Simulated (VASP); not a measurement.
# ScAl3 (Pm-3m) in VASP: single point with r2SCAN

Aim: the single point of ScAl3 with r2SCAN.

Everything below comes from runs of VASP 6.6.1. Logs are shortened: lines on timing, memory, paths and dates and some standing lists are left out, and cuts for length are marked.

## (1) The cell of the first run

The structure is cubic, space group Pm-3m (No. 221). Conventional cell: a = 4.164 Å, b = 4.164 Å, c = 4.164 Å, α = 90.00°, β = 90.00°, γ = 90.00°. Within 3.9 Å of Sc (site symmetry m-3m) lie 12 Al at 2.94 Å. Within 3.9 Å of Al (site symmetry 4/mmm) lie 4 Sc at 2.94 Å and 8 Al at 2.94 Å.

## (2) Single point, r2SCAN

Input file POSCAR:

```
ScAl3
1.0
    4.1641919823      0.0000000000      0.0000000000
    0.0000000000      4.1641919823      0.0000000000
    0.0000000000      0.0000000000      4.1641919823
Sc Al
1 3
Direct
    0.0000000000      0.0000000000      0.0000000000
    0.0000000000      0.5000000000      0.5000000000
    0.5000000000      0.0000000000      0.5000000000
    0.5000000000      0.5000000000      0.0000000000
```

Input file INCAR.step1:

```
SYSTEM = ScAl3
PREC = Accurate
ENCUT = 550
ISMEAR = 0
SIGMA = 0.1
LREAL = .FALSE.
LASPH = .TRUE.
NELM = 120
NBANDS = 18
GGA = PE
ALGO = Normal
EDIFF = 1E-5
LWAVE = .TRUE.
LCHARG = .FALSE.
GGA_COMPAT = .FALSE.
```

Input file INCAR.step2:

```
SYSTEM = ScAl3
PREC = Accurate
ENCUT = 550
EDIFF = 1E-6
ISMEAR = 0
SIGMA = 0.1
LREAL = .FALSE.
LASPH = .TRUE.
NELM = 120
ALGO = Normal
ISIF = 2
LWAVE = .FALSE.
LCHARG = .FALSE.
METAGGA = R2SCAN
LMIXTAU = .TRUE.
NBANDS = 18
ISTART = 1
GGA_COMPAT = .FALSE.
```

Input file KPOINTS:

```
regular mesh
0
G
  4 4 4
  0 0 0
```

Potentials or basis: VASP PAW PBE potentials, release 64 (Sc_sv, Al).

Started as:

```bash
$ cat potpaw_PBE.64/Sc_sv/POTCAR potpaw_PBE.64/Al/POTCAR > POTCAR
$ cp INCAR.step1 INCAR
$ mpirun -np 1 vasp_std > vasp.out
$ cp INCAR.step2 INCAR
$ mpirun -np 1 vasp_std > vasp.out
```

OUTCAR:

```text
SYSTEM = ScAl3
   PREC = Accurate
   ENCUT = 550
   EDIFF = 1E-6
   ISMEAR = 0
   LREAL = .FALSE.
   LASPH = .TRUE.
   NELM = 120
   ISIF = 2
   METAGGA = R2SCAN
   ISTART = 1

 ion  position               nearest neighbor table
   1  0.000  0.000  0.000-   2 2.94   3 2.94   4 2.94   2 2.94   3 2.94   2 2.94   4 2.94   2 2.94
                             3 2.94   4 2.94   3 2.94   4 2.94
   2  0.000  0.500  0.500-   1 2.94   3 2.94   4 2.94   1 2.94   4 2.94   1 2.94   3 2.94   1 2.94
                             3 2.94   4 2.94   4 2.94   3 2.94
   3  0.500  0.000  0.500-   1 2.94   2 2.94   4 2.94   1 2.94   4 2.94   2 2.94   4 2.94   4 2.94
                             1 2.94   2 2.94   1 2.94   2 2.94
   4  0.500  0.500  0.000-   1 2.94   2 2.94   3 2.94   2 2.94   3 2.94   1 2.94   3 2.94   3 2.94
                             1 2.94   2 2.94   2 2.94   1 2.94

  LATTYP: Found a simple cubic cell.
 ALAT       =     4.1641919823

  Lattice vectors:

 A1 = (   4.1641919823,   0.0000000000,   0.0000000000)
 A2 = (   0.0000000000,   4.1641919823,   0.0000000000)
 A3 = (   0.0000000000,   0.0000000000,   4.1641919823)

Analysis of symmetry for initial positions (statically):
=====================================================================
 Subroutine PRICEL returns:
 Original cell was already a primitive cell.

 Routine SETGRP: Setting up the symmetry group for a
 simple cubic supercell.

 Subroutine GETGRP returns: Found 48 space group operations
 (whereof 48 operations were pure point group operations)
 out of a pool of 48 trial point group operations.

The static configuration has the point symmetry O_h .

Analysis of symmetry for dynamics (positions and initial velocities):
=====================================================================
 Subroutine PRICEL returns:
 Original cell was already a primitive cell.

 Routine SETGRP: Setting up the symmetry group for a
 simple cubic supercell.

 Subroutine GETGRP returns: Found 48 space group operations
 (whereof 48 operations were pure point group operations)
 out of a pool of 48 trial point group operations.

The dynamic configuration has the point symmetry O_h .

 Subroutine INISYM returns: Found 48 space group operations
 (whereof 48 operations are pure point group operations),
 and found     1 'primitive' translations

----------------------------------------------------------------------------------------

                                     Primitive cell

  volume of cell :      72.2091

  direct lattice vectors                    reciprocal lattice vectors
     4.164191982  0.000000000  0.000000000     0.240142627  0.000000000  0.000000000
     0.000000000  4.164191982  0.000000000     0.000000000  0.240142627  0.000000000
     0.000000000  0.000000000  4.164191982     0.000000000  0.000000000  0.240142627

  length of vectors
     4.164191982  4.164191982  4.164191982     0.240142627  0.240142627  0.240142627

  position of ions in fractional coordinates (direct lattice)
     0.000000000  0.000000000  0.000000000
     0.000000000  0.500000000  0.500000000
     0.500000000  0.000000000  0.500000000
     0.500000000  0.500000000  0.000000000

  ion indices of the primitive-cell ions
   primitive index   ion index
                 1           1
                 2           2
                 3           3
                 4           4

----------------------------------------------------------------------------------------

 KPOINTS: regular mesh

Automatic generation of k-mesh.
 Grid dimensions read from file:
 generate k-points for:    4    4    4

 Generating k-lattice:

  Cartesian coordinates                     Fractional coordinates (reciprocal lattice)
     0.060035657  0.000000000  0.000000000     0.250000000  0.000000000  0.000000000
     0.000000000  0.060035657  0.000000000     0.000000000  0.250000000  0.000000000
     0.000000000  0.000000000  0.060035657     0.000000000  0.000000000  0.250000000

  Length of vectors
     0.060035657  0.060035657  0.060035657

  Shift w.r.t. Gamma in fractional coordinates (k-lattice)
     0.000000000  0.000000000  0.000000000

 Subroutine IBZKPT returns following result:
 ===========================================

 Found     10 irreducible k-points:

 Following reciprocal coordinates:
            Coordinates               Weight
  0.000000  0.000000  0.000000      1.000000
  0.250000  0.000000  0.000000      6.000000
  0.500000  0.000000  0.000000      3.000000
  0.250000  0.250000  0.000000     12.000000
  0.500000  0.250000  0.000000     12.000000
  0.500000  0.500000  0.000000      3.000000
  0.250000  0.250000  0.250000      8.000000
  0.500000  0.250000  0.250000     12.000000
  0.500000  0.500000  0.250000      6.000000
  0.500000  0.500000  0.500000      1.000000
   k-points           NKPTS =     10   k-points in BZ     NKDIM =     10   number of bands    NBANDS=     18
   number of dos      NEDOS =    301   number of ions     NIONS =      4
   total plane-waves  NPLWV =  32768
   dimension x,y,z NGX =    32 NGY =   32 NGZ =   32
   dimension x,y,z NGXF=    64 NGYF=   64 NGZF=   64
   ions per type =               1   3
   NGX,Y,Z   is equivalent  to a cutoff of  12.78, 12.78, 12.78 a.u.
   NGXF,Y,Z  is equivalent  to a cutoff of  25.55, 25.55, 25.55 a.u.
 SYSTEM =  ScAl3
   PREC   = accura    normal or accurate (medium, high low for compatibility)
   ISTART =      1    job   : 0-new  1-cont  2-samecut
   ICHARG =      0    charge: 1-file 2-atom 10-const
   ISPIN  =      1    spin polarized calculation?
   LNONCOLLINEAR =      F non collinear calculations
   LSORBIT =      F    spin-orbit coupling
   LASPH  =      T    aspherical Exc in radial PAW
   ENCUT  =  550.0 eV  40.42 Ry    6.36 a.u.   7.96  7.96  7.96*2*pi/ulx,y,z
   NELM   =    120;   NELMIN=  2; NELMDL=  0     # of ELM steps
   EDIFF  = 0.1E-05   stopping-criterion for ELM
   LREAL  =      F    real-space projection
   EDIFFG = 0.1E-04   stopping-criterion for IOM
   NSW    =      0    number of steps for IOM
   IBRION =     -1    ionic relax: 0-MD 1-quasi-New 2-CG
   NFREE  =      0    steps in history (QN), initial steepest desc. (CG)
   ISIF   =      2    stress and relaxation
   ISYM   =      2    0-nonsym 1-usesym 2-fastsym
   POTIM  = 0.5000    time-step for ionic-motion
   TEBEG  =    0.0;   TEEND  =   0.0 temperature during run
   PSTRESS=    0.0 pullay stress
   NELECT =      20.0000    total number of electrons
   NUPDOWN=      -1.0000    fix difference up-down
   EMIN   =  10.00;   EMAX   =-10.00  energy-range for DOS
   EFERMI =   0.00;   METHOD = LEGACY
   ISMEAR =     0;   SIGMA  =   0.10  broadening in eV -4-tet -1-fermi 0-gaus
   EFERMI_NEDOS =   21; number of points for ismear=-14 and -15
   IALGO  =     38    algorithm
   IMIX   =      4    mixing-type and parameters
     AMIX     =   0.40;   BMIX     =  1.00
     AMIX_MAG =   1.60;   BMIX_MAG =  1.00
  volume/ion in A,a.u.               =      18.05       121.82
  Fermi-wavevector in a.u.,A,eV,Ry     =   1.067138  2.016599 15.494102  1.138784
  Thomas-Fermi vector in A             =   2.202745
   LORBIT       =      0    0 simple, 1 ext, 2 COOP (PROOUT), +10 PAW based schemes
   METAGGA = R2SCAN    functional components
   LHFCALC =     F    Hartree Fock is set to
   AEXX    =    0.0000 exact exchange contribution
   IVDW    =     0    specifies the selected vdW correction
   LEPSILON=     F    determine dielectric tensor
   LRPA    =     F    only Hartree local field effects (RPA)
 non-spin polarized calculation
 Gauss-broadening in eV      SIGMA  =   0.10
  energy-cutoff  :      550.00
  volume of cell :       72.21
 maximum number of plane-waves:      2176
 NGX is ok and might be reduce to    32
   NGX = 15   NGY = 15   NGZ = 15

 number of electron      19.9999994 magnetization

 Free energy of the ion-electron system (eV)
  ---------------------------------------------------
  ext. energy  EPLUGINS =         0.00000000
  ---------------------------------------------------
  free energy    TOTEN  =       -33.32461003 eV

  energy without entropy =      -33.30135462  energy(sigma->0) =      -33.31298232

 E-fermi :   6.8490     XC(G=0): -10.8995

 val. band max:        6.7440717444   @ k =   0.5000   0.2500   0.0000
 cond. band min:       6.8591008313   @ k =   0.5000   0.2500   0.2500
 fundamental gap:      0.1150290869
 Fermi energy:         6.8490419783

 k-point     1 :       0.0000    0.0000    0.0000
  band No.  band energies     occupation
      1     -44.4678      2.00000
      2     -22.1850      2.00000
      3     -22.1850      2.00000
      4     -22.1850      2.00000
      5      -3.5274      2.00000
      6       4.1665      2.00000
[... 10 lines left out ...]
     17      12.1543      0.00000
     18      12.1543      0.00000

 k-point     2 :       0.2500    0.0000    0.0000
  band No.  band energies     occupation
      1     -44.4673      2.00000
      2     -22.1986      2.00000
      3     -22.1840      2.00000
      4     -22.1840      2.00000
      5      -2.9500      2.00000
      6       1.4824      2.00000
[... 10 lines left out ...]
     17      11.8099      0.00000
     18      12.6089      0.00000

 k-point     3 :       0.5000    0.0000    0.0000
  band No.  band energies     occupation
      1     -44.4667      2.00000
      2     -22.2121      2.00000
      3     -22.1829      2.00000
      4     -22.1829      2.00000
      5      -1.6228      2.00000
      6      -0.7736      2.00000
[... 10 lines left out ...]
     17      10.8772      0.00000
     18      12.1177      0.00000

 k-point     4 :       0.2500    0.2500    0.0000
  band No.  band energies     occupation
      1     -44.4668      2.00000
      2     -22.1975      2.00000
      3     -22.1967      2.00000
      4     -22.1829      2.00000
      5      -2.3928      2.00000
      6       1.8326      2.00000
[... 10 lines left out ...]
     17      11.3773      0.00000
     18      12.6425      0.00000

 k-point     5 :       0.5000    0.2500    0.0000
  band No.  band energies     occupation
      1     -44.4663      2.00000
      2     -22.2103      2.00000
      3     -22.1957      2.00000
      4     -22.1818      2.00000
      5      -1.1466      2.00000
      6      -0.2047      2.00000
[... 10 lines left out ...]
     17      12.0901      0.00000
     18      12.1068      0.00000

 k-point     6 :       0.5000    0.5000    0.0000
  band No.  band energies     occupation
      1     -44.4658      2.00000
      2     -22.2084      2.00000
      3     -22.2084      2.00000
      4     -22.1808      2.00000
      5      -0.1118      2.00000
      6       0.9278      2.00000
[... 10 lines left out ...]
     17      12.1553      0.00000
     18      12.1606      0.00000

 k-point     7 :       0.2500    0.2500    0.2500
  band No.  band energies     occupation
      1     -44.4663      2.00000
      2     -22.1965      2.00000
      3     -22.1953      2.00000
      4     -22.1953      2.00000
      5      -1.8530      2.00000
      6       2.2162      2.00000
[... 10 lines left out ...]
     17      12.4860      0.00000
     18      12.4867      0.00000

 k-point     8 :       0.5000    0.2500    0.2500
  band No.  band energies     occupation
      1     -44.4658      2.00000
      2     -22.2085      2.00000
      3     -22.1946      2.00000
      4     -22.1939      2.00000
      5      -0.6624      2.00000
      6       0.3156      2.00000
[... 10 lines left out ...]
     17      12.3393      0.00000
     18      12.3968      0.00000

 k-point     9 :       0.5000    0.5000    0.2500
  band No.  band energies     occupation
      1     -44.4653      2.00000
      2     -22.2067      2.00000
      3     -22.2067      2.00000
      4     -22.1928      2.00000
      5       0.4315      2.00000
      6       1.2856      2.00000
[... 10 lines left out ...]
     17      10.8512      0.00000
     18      14.1561      0.00000

 k-point    10 :       0.5000    0.5000    0.5000
  band No.  band energies     occupation
      1     -44.4648      2.00000
      2     -22.2049      2.00000
      3     -22.2049      2.00000
      4     -22.2049      2.00000
      5       1.9029      2.00000
      6       1.9029      2.00000
[... 10 lines left out ...]
     17      10.8745      0.00000
     18      17.8859      0.00000

------------------------ aborting loop because EDIFF is reached ----------------------------------------

  FORCE on cell =-STRESS in cart. coord.  units (eV):
  Direction    XX          YY          ZZ          XY          YZ          ZX
  --------------------------------------------------------------------------------------
  -------------------------------------------------------------------------------------
  Total       -2.0749407     -2.0749407     -2.0749407     -0.0000000      0.0000000     -0.0000000
  in kB      -46.0388050    -46.0388050    -46.0388050     -0.0000000      0.0000000     -0.0000000
  external PRESSURE =     -46.0388050 kB  Pullay stress =       0.0000000 kB

 VOLUME and BASIS-vectors are now :
 -----------------------------------------------------------------------------
  energy-cutoff  :      550.00
  volume of cell :       72.21
      direct lattice vectors                 reciprocal lattice vectors
     4.164191982  0.000000000  0.000000000     0.240142627  0.000000000  0.000000000
     0.000000000  4.164191982  0.000000000     0.000000000  0.240142627  0.000000000
     0.000000000  0.000000000  4.164191982     0.000000000  0.000000000  0.240142627

 POSITION                                       TOTAL-FORCE (eV/Angst)
 -----------------------------------------------------------------------------------
      0.00000      0.00000      0.00000         0.000000      0.000000      0.000000
      0.00000      2.08210      2.08210         0.000000      0.000000      0.000000
      2.08210      0.00000      2.08210         0.000000      0.000000      0.000000
      2.08210      2.08210      0.00000         0.000000      0.000000      0.000000
 -----------------------------------------------------------------------------------
    total drift:                               -0.000000      0.000000      0.000000

  FREE ENERGIE OF THE ION-ELECTRON SYSTEM (eV)
  ---------------------------------------------------
  free  energy   TOTEN  =       -33.3246100266 eV

  energy  without entropy=      -33.3013546174  energy(sigma->0) =      -33.31298232
```

Wall time 1.9 min (1 thread of Intel Xeon 8259CL, shared host); peak memory 0.18 GiB.

What came out:

```yaml
Free_energy: -33.3246 eV
Pressure: -4.6 GPa
Band_gap_on_the_k_mesh: zero (bands 10 and 11 overlap by 4.08 eV)
```

Levels at points of the mesh, in eV from the Fermi level:
| k point | band 7 | band 8 | band 9 | band 10 | band 11 | band 12 | band 13 | band 14 |
| --- | --- | --- | --- | --- | --- | --- | --- | --- |
| (0.00, 0.00, 0.00) | -2.68 | -2.01 | -2.01 | -2.01 | 1.31 | 1.35 | 1.35 | 1.35 |
| (0.50, 0.00, 0.00) | -1.79 | -1.79 | -1.50 | 0.83 | 0.87 | 0.87 | 1.33 | 1.68 |
| (0.50, 0.50, 0.00) | -5.92 | -4.58 | -0.56 | -0.56 | 1.17 | 1.42 | 2.16 | 2.60 |
| (0.50, 0.50, 0.50) | -4.95 | -4.63 | -3.24 | -3.24 | -3.24 | 0.90 | 2.71 | 2.71 |

Caveat: the k points lie up to 0.38 Å⁻¹ apart, too coarse for converged energies and pressures of a metal; the PAW data sets were made with another functional, which shifts forces and pressure a little.

The gap in the log of VASP goes by the Fermi energy; the results here count the filled bands.